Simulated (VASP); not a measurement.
# Cu (Cmcm) in VASP: a series of runs, part 2 of 2

VASP 6.6.1. The steps go on from the part before.

## (4) Single point, PBEsol (strain -0.0300 x Voigt [1, 0, 0, 0, 0, 0])

INCAR reads:

```
SYSTEM = Cu
ALGO     = Fast           ! electronic algorithm
EDIFF    = 1E-6           ! SCF threshold, eV
ENCUT    = 520            ! plane-wave cutoff, eV
GGA      = PS             ! functional
ISIF     = 2              ! what is computed and relaxed
ISMEAR   = 0              ! smearing method
LASPH    = .True.         ! aspherical terms in the spheres
LCHARG   = .True.         ! write CHGCAR
LELF     = .True.         ! ELF
LREAL    = .False.        ! projectors in reciprocal space
LVHAR    = .True.       
LWAVE    = .False.        ! write WAVECAR
NBANDS   = 18             ! bands
NELM     = 80             ! most SCF steps
PREC     = Accurate       ! precision mode
SIGMA    = 0.15           ! smearing width, eV
```

KPOINTS reads:

```
k-points
0
Gamma
  24 24 12
  0 0 0
```

POSCAR reads:

```
Cu
1.0
    2.4580737697      0.0000000000      0.0000000000
   -1.2290368849      2.1945920917      0.0000000000
    0.0000000000      0.0000000000      4.1125710000
Cu
2
Direct
    0.3333333333      0.6666666667      0.2500000000
    0.6666666667      0.3333333333      0.7500000000
```

Potentials or basis: VASP PAW PBE potentials, release 64 (Cu).

Command:

```
$ cat potpaw_PBE.64/Cu/POTCAR > POTCAR
$ mpirun -np 1 vasp_std > vasp.out
```

OUTCAR:

```text
SYSTEM = Cu
   EDIFF = 1E-6
   ENCUT = 520
   GGA = PS
   ISIF = 2
   ISMEAR = 0
   LASPH = .True.
   LREAL = .False.
   NELM = 80
   PREC = Accurate

 ion  position               nearest neighbor table
   1  0.333  0.667  0.250-   2 2.50   2 2.50   2 2.50   2 2.50   2 2.52   2 2.52
   2  0.667  0.333  0.750-   1 2.50   1 2.50   1 2.50   1 2.50   1 2.52   1 2.52

  LATTYP: Found a base centered orthorhombic cell.
 ALAT       =     2.4580737697
 B/A-ratio  =     1.7856193893
 C/A-ratio  =     1.6730868905

  Lattice vectors:

 A1 = (   1.2290368849,  -2.1945920917,   0.0000000000)
 A2 = (   1.2290368848,   2.1945920917,   0.0000000000)
 A3 = (   0.0000000000,   0.0000000000,   4.1125710000)

Analysis of symmetry for initial positions (statically):
=====================================================================
 Subroutine PRICEL returns:
 Original cell was already a primitive cell.

 Routine SETGRP: Setting up the symmetry group for a
 base centered orthorhombic supercell.

 Subroutine GETGRP returns: Found  8 space group operations
 (whereof  4 operations were pure point group operations)
 out of a pool of  8 trial point group operations.

The static configuration has the point symmetry C_2h.
[... 164 lines left out ...]
 E-fermi :   8.1812     XC(G=0): -13.2776

 val. band max:        8.1810239571   @ k =   0.0417   0.2917   0.3333
 cond. band min:       8.1824215397   @ k =   0.2083   0.0417   0.2500
 fundamental gap:      0.0013975826
 Fermi energy:         8.1812230374

 k-point     1 :       0.0000    0.0000    0.0000
  band No.  band energies     occupation
      1      -1.6779      2.00000
      2       2.7172      2.00000
      3       4.9089      2.00000
      4       4.9277      2.00000
      5       5.1506      2.00000
      6       5.1556      2.00000
[... 481 lines left out ...]
      5       4.9414      2.00000
      6       5.0704      2.00000
[... 10 lines left out ...]
     17      21.3376      0.00000
     18      28.5005      0.00000

 [... further k-points ...]

------------------------ aborting loop because EDIFF is reached ----------------------------------------

  FORCE on cell =-STRESS in cart. coord.  units (eV):
  Direction    XX          YY          ZZ          XY          YZ          ZX
  --------------------------------------------------------------------------------------
  -------------------------------------------------------------------------------------
  Total        1.1323436      0.4509062      0.6338420     -0.0000000     -0.0000000      0.0000000
  in kB       81.7761545     32.5637695     45.7751137     -0.0000000     -0.0000000      0.0000000
  external PRESSURE =      53.3716793 kB  Pullay stress =       0.0000000 kB

 VOLUME and BASIS-vectors are now :
 -----------------------------------------------------------------------------
  energy-cutoff  :      520.00
  volume of cell :       22.19
      direct lattice vectors                 reciprocal lattice vectors
     2.458073770  0.000000000  0.000000000     0.406822615  0.227832772  0.000000000
    -1.229036885  2.194592092  0.000000000     0.000000000  0.455665544  0.000000000
     0.000000000  0.000000000  4.112571000     0.000000000  0.000000000  0.243156896

 POSITION                                       TOTAL-FORCE (eV/Angst)
 -----------------------------------------------------------------------------------
     -0.00000      1.46306      1.02814        -0.000000      0.062590      0.000000
      1.22904      0.73153      3.08443         0.000000     -0.062590     -0.000000
 -----------------------------------------------------------------------------------
    total drift:                               -0.000000      0.000000     -0.000000

  FREE ENERGIE OF THE ION-ELECTRON SYSTEM (eV)
  ---------------------------------------------------
  free  energy   TOTEN  =        -8.5906055967 eV

  energy  without entropy=       -8.5836808152  energy(sigma->0) =       -8.58714321
```

stdout:

```text
POSCAR found type information on POSCAR Cu
 POSCAR found :  1 types and       2 ions
 scaLAPACK will be used
 -----------------------------------------------------------------------------
|                                                                             |
|                                                                             |
|     You enforced a specific xc type in the INCAR file but a different       |
|     I HOPE YOU KNOW WHAT YOU ARE DOING!                                     |
|                                                                             |
 -----------------------------------------------------------------------------

 LDA part: xc-table for (Slater+PW92), standard interpolation
 POSCAR, INCAR and KPOINTS ok, starting setup
 FFT: planning ... GRIDC
 FFT: planning ... GRID_SOFT
 FFT: planning ... GRID
 WAVECAR not read
 entering main loop
WARNING in EDDRMM: call to ZHEGV failed, returncode =   6  3     17
WARNING in EDDRMM: call to ZHEGV failed, returncode =   8  4     15
WARNING in EDDRMM: call to ZHEGV failed, returncode =   6  3     15
WARNING in EDDRMM: call to ZHEGV failed, returncode =   8  4     15
WARNING in EDDRMM: call to ZHEGV failed, returncode =   6  3     16
WARNING in EDDRMM: call to ZHEGV failed, returncode =   6  3     16
WARNING in EDDRMM: call to ZHEGV failed, returncode =   8  4     18
WARNING in EDDRMM: call to ZHEGV failed, returncode =   8  4     17
WARNING in EDDRMM: call to ZHEGV failed, returncode =   6  3     18
```

It took 6.5 min on 1 thread of Intel Xeon 6975P-C (Granite Rapids), shared host; peak memory 0.44 GiB.

Results:

```yaml
Free_energy: -8.5906 eV
Pressure: 5.3 GPa
Largest_force: 0.063 eV/Å
Band_gap_on_the_k_mesh: zero (bands 11 and 12 overlap by 6.23 eV)
```

Forces on the atoms (eV/Å):
```
Cu   0.000  0.063  0.000
Cu   0.000 -0.063  0.000
```

Stress tensor (GPa, compression positive):
```
8.18 0.00 0.00
0.00 3.26 0.00
0.00 0.00 4.58
```

Caveat: the cell differs from its parent crystal (strain -0.0300 x Voigt [1, 0, 0, 0, 0, 0]); the cell stands under pressure; the PAW data sets were made with another functional, which shifts forces and pressure a little.

## (5) Single point, PBEsol (strain -0.0150 x Voigt [1, 0, 0, 0, 0, 0])

INCAR reads:

```
  ALGO = Fast
  EDIFF = 1E-6
  ENCUT = 520
  GGA = PS
  ISIF = 2
  ISMEAR = 0
  LASPH = T
  LCHARG = T
  LELF = T
  LREAL = F
  LVHAR = T
  LWAVE = F
  NBANDS = 18
  NELM = 100
  PREC = Accurate
  SIGMA = 0.15
```

KPOINTS reads:

```
k-points
0
Gamma
  24 24 12
```

POSCAR reads:

```
Cu
1.0
    2.4960852198      0.0000000000      0.0000000000
   -1.2480426099      2.1945920917      0.0000000000
    0.0000000000      0.0000000000      4.1125710000
Cu
2
Direct
    0.3333333333      0.6666666667      0.2500000000
    0.6666666667      0.3333333333      0.7500000000
```

Potentials or basis: VASP PAW PBE potentials, release 64 (Cu).

Command:

```
$ cat potpaw_PBE.64/Cu/POTCAR > POTCAR
$ mpirun -np 1 vasp_std > vasp.out
```

OUTCAR:

```text
EDIFF = 1E-6
   ENCUT = 520
   GGA = PS
   ISIF = 2
   ISMEAR = 0
   LASPH = T
   LREAL = F
   NELM = 100
   PREC = Accurate

 ion  position               nearest neighbor table
   1  0.333  0.667  0.250-   2 2.51   2 2.51   2 2.51   2 2.51   2 2.52   2 2.52
   2  0.667  0.333  0.750-   1 2.51   1 2.51   1 2.51   1 2.51   1 2.52   1 2.52

  LATTYP: Found a base centered orthorhombic cell.
 ALAT       =     2.4960852198
 B/A-ratio  =     1.7584272158
 C/A-ratio  =     1.6476084099

[... 695 lines left out ...]

------------------------ aborting loop because EDIFF is reached ----------------------------------------

  FORCE on cell =-STRESS in cart. coord.  units (eV):
  Direction    XX          YY          ZZ          XY          YZ          ZX
  --------------------------------------------------------------------------------------
  -------------------------------------------------------------------------------------
  Total        0.3805662      0.0609877      0.2903295      0.0000000     -0.0000000      0.0000000
  in kB       27.0653814      4.3373648     20.6478618      0.0000000     -0.0000000      0.0000000
  external PRESSURE =      17.3502027 kB  Pullay stress =       0.0000000 kB

 VOLUME and BASIS-vectors are now :
 -----------------------------------------------------------------------------
  energy-cutoff  :      520.00
  volume of cell :       22.53
      direct lattice vectors                 reciprocal lattice vectors
     2.496085220  0.000000000  0.000000000     0.400627347  0.227832772  0.000000000
    -1.248042610  2.194592092  0.000000000     0.000000000  0.455665544  0.000000000
     0.000000000  0.000000000  4.112571000     0.000000000  0.000000000  0.243156896

 POSITION                                       TOTAL-FORCE (eV/Angst)
 -----------------------------------------------------------------------------------
     -0.00000      1.46306      1.02814         0.000000      0.030984     -0.000000
      1.24804      0.73153      3.08443        -0.000000     -0.030984      0.000000
 -----------------------------------------------------------------------------------
    total drift:                                0.000000     -0.000000      0.000000

  FREE ENERGIE OF THE ION-ELECTRON SYSTEM (eV)
  ---------------------------------------------------
  free  energy   TOTEN  =        -8.6013703681 eV

  energy  without entropy=       -8.5947692307  energy(sigma->0) =       -8.59806980
```

OSZICAR:

```text
N       E                     dE             d eps       ncg     rms          rms(c)
DAV:   1     0.120059848395E+03    0.12006E+03   -0.10560E+04 43158   0.222E+03
DAV:   2    -0.469608525597E+01   -0.12476E+03   -0.11844E+03 39680   0.288E+02
DAV:   3    -0.107474702911E+02   -0.60514E+01   -0.58198E+01 44048   0.856E+01
DAV:   4    -0.108103735702E+02   -0.62903E-01   -0.62861E-01 46658   0.939E+00
DAV:   5    -0.108111683107E+02   -0.79474E-03   -0.79471E-03 48264   0.917E-01    0.119E+01
RMM:   6    -0.936356283535E+01    0.14476E+01   -0.12372E+01 46299   0.624E+01    0.652E+00
RMM:   7    -0.862705076569E+01    0.73651E+00   -0.21224E+00 45788   0.269E+01    0.152E+00
RMM:   8    -0.860467808354E+01    0.22373E-01   -0.74909E-02 48555   0.254E+00    0.428E-01
RMM:   9    -0.860107964468E+01    0.35984E-02   -0.17552E-02 47725   0.249E+00    0.495E-02
RMM:  10    -0.860134707779E+01   -0.26743E-03   -0.26685E-03 49246   0.594E-01    0.426E-02
RMM:  11    -0.860136062944E+01   -0.13552E-04   -0.35166E-04 49492   0.191E-01    0.994E-03
RMM:  12    -0.860136937041E+01   -0.87410E-05   -0.84042E-05 53504   0.887E-02    0.442E-03
RMM:  13    -0.860137036811E+01   -0.99769E-06   -0.94616E-06 39720   0.317E-02
   1 F= -.86013704E+01 E0= -.85980698E+01  d E =-.660114E-02
```

stdout:

```text
POSCAR found type information on POSCAR Cu
 POSCAR found :  1 types and       2 ions
 scaLAPACK will be used
 -----------------------------------------------------------------------------
|                                                                             |
|                                                                             |
|     You enforced a specific xc type in the INCAR file but a different       |
|     I HOPE YOU KNOW WHAT YOU ARE DOING!                                     |
|                                                                             |
 -----------------------------------------------------------------------------

 LDA part: xc-table for (Slater+PW92), standard interpolation
 POSCAR, INCAR and KPOINTS ok, starting setup
 FFT: planning ... GRIDC
 FFT: planning ... GRID_SOFT
 FFT: planning ... GRID
 WAVECAR not read
 entering main loop
WARNING in EDDRMM: call to ZHEGV failed, returncode =   8  4     15
```

Run time: 5.4 min. Hardware: 1 thread of Intel Xeon 6975P-C (Granite Rapids), shared host; peak memory 0.44 GiB.

What came out:

* Free energy: -8.6014 eV
* Pressure: 1.7 GPa
* Largest force: 0.031 eV/Å
* Band gap on the k mesh: zero (bands 11 and 12 overlap by 6.14 eV)

Forces on the atoms (eV/Å):
```
Cu   0.000  0.031  0.000
Cu   0.000 -0.031  0.000
```

Caveat: the cell differs from its parent crystal (strain -0.0150 x Voigt [1, 0, 0, 0, 0, 0]); the PAW data sets were made with another functional, which shifts forces and pressure a little.

## (6) Overview

```tsv
cell	further INCAR settings	gap on the mesh (eV)	pressure (GPa)	largest force (eV/Å)
a = 2.382, b = 2.497, c = 4.113 Å, angles 90.0, 90.0, 118.5°, 2 atoms	ALGO = Fast; EDIFF = 1e-07; NBANDS = 18	none	11.3	0.12
a = 2.420, b = 2.506, c = 4.113 Å, angles 90.0, 90.0, 118.9°, 2 atoms	ALGO = Fast; EDIFF = 1e-06; NBANDS = 18	none	7.5	0.09
a = 2.458, b = 2.515, c = 4.113 Å, angles 90.0, 90.0, 119.3°, 2 atoms	ALGO = Fast; EDIFF = 1e-06; NBANDS = 18	none	5.3	0.06
a = 2.496, b = 2.525, c = 4.113 Å, angles 90.0, 90.0, 119.6°, 2 atoms	ALGO = Fast; EDIFF = 1e-06; NBANDS = 18	none	1.7	0.03
```

Alike in all rows: task single point; level PBEsol; potentials or basis VASP PAW PBE potentials, release 64 (Cu); no spin polarisation; k mesh 24 × 24 × 12; cutoff (eV) 520; smearing gaussian 0.15 eV.

Caveats: the PAW data sets were made with another functional, which shifts forces and pressure a little; the stress differs along the axes, from 7 to 19 GPa (at least some runs); the stress differs along the axes, from 4 to 13 GPa (at least some runs); the cell stands under pressure (at least some runs).

Absolute energies hang on the potentials; compare differences alone.
